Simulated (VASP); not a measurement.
# WS2 (P6_3/mmc) in VASP: further runs

The runs below take WS2 through single point, relaxation of cell and atoms, with PBE+D3(BJ).

All numbers are computed with VASP 6.6.1; they aren't measurements. Logs are shortened: lines on timing, memory, paths and dates and some standing lists are left out, and cuts for length are marked.

### Step 1. The cell of the first run

It takes space group P6_3/mmc (No. 194, hexagonal). The conventional cell has a = 3.154 Å, b = 3.154 Å, c = 12.140 Å, α = 90.00°, β = 90.00°, γ = 120.00°. Within 3.2 Å of W (site symmetry -6m2) lie 6 S at 2.41 Å and 6 W at 3.15 Å. Within 3.2 Å of S (site symmetry 3m) lie 3 W at 2.41 Å and 7 S at 3.15 Å.

### Step 2. Single point, PBE+D3(BJ)

The input, INCAR:

```
SYSTEM = WS2
PREC = Accurate
ENCUT = 520
EDIFF = 1E-6
ISMEAR = 0
SIGMA = 0.01
LREAL = .False.
LASPH = .True.
NELM = 100
ALGO = Normal
ISIF = 2
LWAVE = .False.
LCHARG = .False.
GGA = PE
IVDW = 12
NBANDS = 35
```

The input, KPOINTS:

```
regular mesh
0
Gamma
  12 12 3
  0 0 0
```

The input, POSCAR:

```
WS2
1.0
    3.1540839481      0.0000000000      0.0000000000
   -1.5770419740      2.7315168247      0.0000000000
    0.0000000000      0.0000000000     12.1401688169
W S
2 4
Direct
    0.3333333333      0.6666666667      0.2500000000
    0.6666666667      0.3333333333      0.7500000000
    0.3333333333      0.6666666667      0.6202872808
    0.6666666667      0.3333333333      0.1202872808
    0.3333333333      0.6666666667      0.8797127192
    0.6666666667      0.3333333333      0.3797127192
```

Potentials or basis: VASP PAW PBE potentials, release 64 (W_sv, S).

Started as:

```
$ cat potpaw_PBE.64/W_sv/POTCAR potpaw_PBE.64/S/POTCAR > POTCAR
$ mpirun -np 1 vasp_std > vasp.out
```

OUTCAR:

```text
SYSTEM = WS2
   PREC = Accurate
   ENCUT = 520
   EDIFF = 1E-6
   ISMEAR = 0
   LREAL = .False.
   LASPH = .True.
   NELM = 100
   ISIF = 2
   GGA = PE
   IVDW = 12
 IVDW          = 12

 ion  position               nearest neighbor table
   1  0.333  0.667  0.250-   4 2.41   6 2.41   4 2.41   6 2.41   4 2.41   6 2.41
   2  0.667  0.333  0.750-   3 2.41   5 2.41   3 2.41   5 2.41   3 2.41   5 2.41
   3  0.333  0.667  0.620-   2 2.41   2 2.41   2 2.41
   4  0.667  0.333  0.120-   1 2.41   1 2.41   1 2.41
   5  0.333  0.667  0.880-   2 2.41   2 2.41   2 2.41
   6  0.667  0.333  0.380-   1 2.41   1 2.41   1 2.41

  LATTYP: Found a hexagonal cell.
 ALAT       =     3.1540839481
 C/A-ratio  =     3.8490316100

  Lattice vectors:

 A1 = (   3.1540839481,   0.0000000000,   0.0000000000)
 A2 = (  -1.5770419740,   2.7315168247,   0.0000000000)
 A3 = (   0.0000000000,   0.0000000000,  12.1401688169)

Analysis of symmetry for initial positions (statically):
=====================================================================
 Subroutine PRICEL returns:
 Original cell was already a primitive cell.

 Routine SETGRP: Setting up the symmetry group for a
 hexagonal supercell.

 Subroutine GETGRP returns: Found 24 space group operations
 (whereof 12 operations were pure point group operations)
 out of a pool of 24 trial point group operations.

The static configuration has the point symmetry D_3d.
 The point group associated with its full space group is D_6h.

Analysis of symmetry for dynamics (positions and initial velocities):
=====================================================================
 Subroutine PRICEL returns:
 Original cell was already a primitive cell.

 Routine SETGRP: Setting up the symmetry group for a
 hexagonal supercell.

 Subroutine GETGRP returns: Found 24 space group operations
 (whereof 12 operations were pure point group operations)
 out of a pool of 24 trial point group operations.

The dynamic configuration has the point symmetry D_3d.
 The point group associated with its full space group is D_6h.

 Subroutine INISYM returns: Found 24 space group operations
 (whereof 12 operations are pure point group operations),
 and found     1 'primitive' translations

----------------------------------------------------------------------------------------

                                     Primitive cell

  volume of cell :     104.5928

  direct lattice vectors                    reciprocal lattice vectors
     3.154083948  0.000000000  0.000000000     0.317049266  0.183048479  0.000000000
    -1.577041974  2.731516825  0.000000000     0.000000000  0.366096958  0.000000000
     0.000000000  0.000000000 12.140168817     0.000000000  0.000000000  0.082371177

  length of vectors
     3.154083948  3.154083948 12.140168817     0.366096958  0.366096958  0.082371177

  position of ions in fractional coordinates (direct lattice)
     0.333333333  0.666666667  0.250000000
     0.666666667  0.333333333  0.750000000
     0.333333333  0.666666667  0.620287281
     0.666666667  0.333333333  0.120287281
     0.333333333  0.666666667  0.879712719
     0.666666667  0.333333333  0.379712719

  ion indices of the primitive-cell ions
   primitive index   ion index
                 1           1
                 2           2
                 3           3
                 4           4
                 5           5
                 6           6

----------------------------------------------------------------------------------------

 KPOINTS: regular mesh

Automatic generation of k-mesh.
 Grid dimensions read from file:
 generate k-points for:   12   12    3

 Generating k-lattice:

  Cartesian coordinates                     Fractional coordinates (reciprocal lattice)
     0.026420772  0.015254040  0.000000000     0.083333333  0.000000000  0.000000000
     0.000000000  0.030508080  0.000000000     0.000000000  0.083333333  0.000000000
     0.000000000  0.000000000  0.027457059     0.000000000  0.000000000  0.333333333

  Length of vectors
     0.030508080  0.030508080  0.027457059

  Shift w.r.t. Gamma in fractional coordinates (k-lattice)
     0.000000000  0.000000000  0.000000000

 Subroutine IBZKPT returns following result:
 ===========================================

 Found     38 irreducible k-points:

 Following reciprocal coordinates:
            Coordinates               Weight
  0.000000  0.000000  0.000000      1.000000
  0.083333  0.000000  0.000000      6.000000
  0.166667 -0.000000  0.000000      6.000000
  0.250000 -0.000000  0.000000      6.000000
  0.333333 -0.000000  0.000000      6.000000
  0.416667  0.000000  0.000000      6.000000
[... 16 lines left out ...]
  0.250000 -0.000000  0.333333     12.000000
  0.333333 -0.000000  0.333333     12.000000
 [... further k-points ...]
   k-points           NKPTS =     38   k-points in BZ     NKDIM =     38   number of bands    NBANDS=     35
   number of dos      NEDOS =    301   number of ions     NIONS =      6
   total plane-waves  NPLWV =  51840
   dimension x,y,z NGX =    24 NGY =   24 NGZ =   90
   dimension x,y,z NGXF=    48 NGYF=   48 NGZF=  180
   ions per type =               2   4
   NGX,Y,Z   is equivalent  to a cutoff of  12.65, 12.65, 12.32 a.u.
   NGXF,Y,Z  is equivalent  to a cutoff of  25.30, 25.30, 24.65 a.u.
 SYSTEM =  WS2
   PREC   = accura    normal or accurate (medium, high low for compatibility)
   ISTART =      0    job   : 0-new  1-cont  2-samecut
   ICHARG =      2    charge: 1-file 2-atom 10-const
   ISPIN  =      1    spin polarized calculation?
   LNONCOLLINEAR =      F non collinear calculations
   LSORBIT =      F    spin-orbit coupling
   LASPH  =      T    aspherical Exc in radial PAW
   ENCUT  =  520.0 eV  38.22 Ry    6.18 a.u.   5.86  5.86 22.57*2*pi/ulx,y,z
   NELM   =    100;   NELMIN=  2; NELMDL= -5     # of ELM steps
   EDIFF  = 0.1E-05   stopping-criterion for ELM
   LREAL  =      F    real-space projection
[... 7 lines left out ...]
   TEBEG  =    0.0;   TEEND  =   0.0 temperature during run
   PSTRESS=    0.0 pullay stress
   NELECT =      52.0000    total number of electrons
   NUPDOWN=      -1.0000    fix difference up-down
   EMIN   =  10.00;   EMAX   =-10.00  energy-range for DOS
   EFERMI =   0.00;   METHOD = LEGACY
   ISMEAR =     0;   SIGMA  =   0.01  broadening in eV -4-tet -1-fermi 0-gaus
   EFERMI_NEDOS =   21; number of points for ismear=-14 and -15
   IALGO  =     38    algorithm
   IMIX   =      4    mixing-type and parameters
     AMIX     =   0.40;   BMIX     =  1.00
     AMIX_MAG =   1.60;   BMIX_MAG =  1.00
  volume/ion in A,a.u.               =      17.43       117.64
  Fermi-wavevector in a.u.,A,eV,Ry     =   1.296906  2.450798 22.884542  1.681966
  Thomas-Fermi vector in A             =   2.428333
   LORBIT       =      0    0 simple, 1 ext, 2 COOP (PROOUT), +10 PAW based schemes
   GGA     = PE    functional components
   LHFCALC =     F    Hartree Fock is set to
   AEXX    =    0.0000 exact exchange contribution
   IVDW    =    12    specifies the selected vdW correction
   LEPSILON=     F    determine dielectric tensor
   LRPA    =     F    only Hartree local field effects (RPA)
 non-spin polarized calculation
 Gauss-broadening in eV      SIGMA  =   0.01
  energy-cutoff  :      520.00
  volume of cell :      104.59
 maximum number of plane-waves:      2838
 NGX is ok and might be reduce to    24
   NGX = 11   NGY = 11   NGZ = 45

 number of electron      51.9999998 magnetization

 Free energy of the ion-electron system (eV)
  ---------------------------------------------------
  ext. energy  EPLUGINS =         0.00000000
  ---------------------------------------------------
  free energy    TOTEN  =       -47.18902700 eV

  energy without entropy =      -47.18902700  energy(sigma->0) =      -47.18902700

 E-fermi :   7.9232     XC(G=0): -11.0789

 val. band max:        7.7317316915   @ k =   0.0000   0.0000   0.0000
 cond. band min:       8.6380219009   @ k =   0.1667   0.1667   0.0000
 fundamental gap:      0.9062902094
 Fermi energy:         7.9231588591

 k-point     1 :       0.0000    0.0000    0.0000
  band No.  band energies     occupation
      1     -66.9181      2.00000
      2     -66.9181      2.00000
      3     -31.1756      2.00000
      4     -31.1755      2.00000
      5     -30.9975      2.00000
      6     -30.9975      2.00000
[... 27 lines left out ...]
     34      10.2440      0.00000
     35      12.4912      0.00000

 k-point     2 :       0.0833    0.0000    0.0000
  band No.  band energies     occupation
      1     -66.9168      2.00000
      2     -66.9168      2.00000
      3     -31.1711      2.00000
      4     -31.1710      2.00000
      5     -31.0226      2.00000
      6     -31.0226      2.00000
[... 27 lines left out ...]
     34      10.2491      0.00000
     35      13.0348      0.00000

 k-point     3 :       0.1667   -0.0000    0.0000
  band No.  band energies     occupation
      1     -66.9133      2.00000
      2     -66.9133      2.00000
      3     -31.1587      2.00000
      4     -31.1587      2.00000
      5     -31.0904      2.00000
      6     -31.0904      2.00000
[... 27 lines left out ...]
     34      10.7919      0.00000
     35      14.1305      0.00000
[... 723 lines left out ...]
 k-point    23 :       0.2500   -0.0000    0.3333
  band No.  band energies     occupation
      1     -66.9086      2.00000
      2     -66.9086      2.00000
      3     -31.1819      2.00000
      4     -31.1819      2.00000
      5     -31.1418      2.00000
      6     -31.1418      2.00000
[... 27 lines left out ...]
     34      11.2989      0.00000
     35      14.3542      0.00000

 k-point    24 :       0.3333   -0.0000    0.3333
  band No.  band energies     occupation
      1     -66.9038      2.00000
      2     -66.9038      2.00000
      3     -31.2720      2.00000
      4     -31.2720      2.00000
      5     -31.1248      2.00000
      6     -31.1248      2.00000
[... 27 lines left out ...]
     34      11.6868      0.00000
     35      13.4918      0.00000

 [... further k-points ...]

------------------------ aborting loop because EDIFF is reached ----------------------------------------

 Edisp (eV)   -2.61093

 E8    (eV) :    -1.0972

  FORCE on cell =-STRESS in cart. coord.  units (eV):
  Direction    XX          YY          ZZ          XY          YZ          ZX
  --------------------------------------------------------------------------------------
  -------------------------------------------------------------------------------------
  Total      -0.02322    -0.02322    -0.02508    -0.00000     0.00000     0.00000
  in kB      -0.35563    -0.35563    -0.38422    -0.00000     0.00000     0.00000
  external pressure =       -0.37 kB  Pullay stress =        0.00 kB

 VOLUME and BASIS-vectors are now :
 -----------------------------------------------------------------------------
  energy-cutoff  :      520.00
  volume of cell :      104.59
      direct lattice vectors                 reciprocal lattice vectors
     3.154083948  0.000000000  0.000000000     0.317049266  0.183048479  0.000000000
    -1.577041974  2.731516825  0.000000000     0.000000000  0.366096958  0.000000000
     0.000000000  0.000000000 12.140168817     0.000000000  0.000000000  0.082371177

 POSITION                                       TOTAL-FORCE (eV/Angst)
 -----------------------------------------------------------------------------------
     -0.00000      1.82101      3.03504        -0.000000      0.000000      0.000000
      1.57704      0.91051      9.10513         0.000000     -0.000000      0.000000
     -0.00000      1.82101      7.53039        -0.000000      0.000000     -0.001848
      1.57704      0.91051      1.46031         0.000000      0.000000     -0.001848
     -0.00000      1.82101     10.67986        -0.000000     -0.000000      0.001848
      1.57704      0.91051      4.60978        -0.000000     -0.000000      0.001848
 -----------------------------------------------------------------------------------
    total drift:                               -0.000000      0.000000     -0.000000

  FREE ENERGIE OF THE ION-ELECTRON SYSTEM (eV)
  ---------------------------------------------------
  free  energy   TOTEN  =       -49.7999567868 eV

  energy  without entropy=      -49.7999567868  energy(sigma->0) =      -49.79995679
```

Run time: 2.6 min. Hardware: 1 thread of Intel Xeon 8259CL, shared host; peak memory 0.29 GiB.

What came out:

| Item | Value |
| --- | --- |
| Free energy | -49.8000 eV |
| Pressure | 0.0 GPa |
| Band gap on the k mesh | 0.91 eV (least direct gap 1.83 eV) |
| Dispersion energy per atom | -0.435 eV |

Caveat: spin-orbit coupling is left out, which moves the levels of the heavy elements. A k mesh can miss the band edges.

(Part 1 of 2 ends here.)
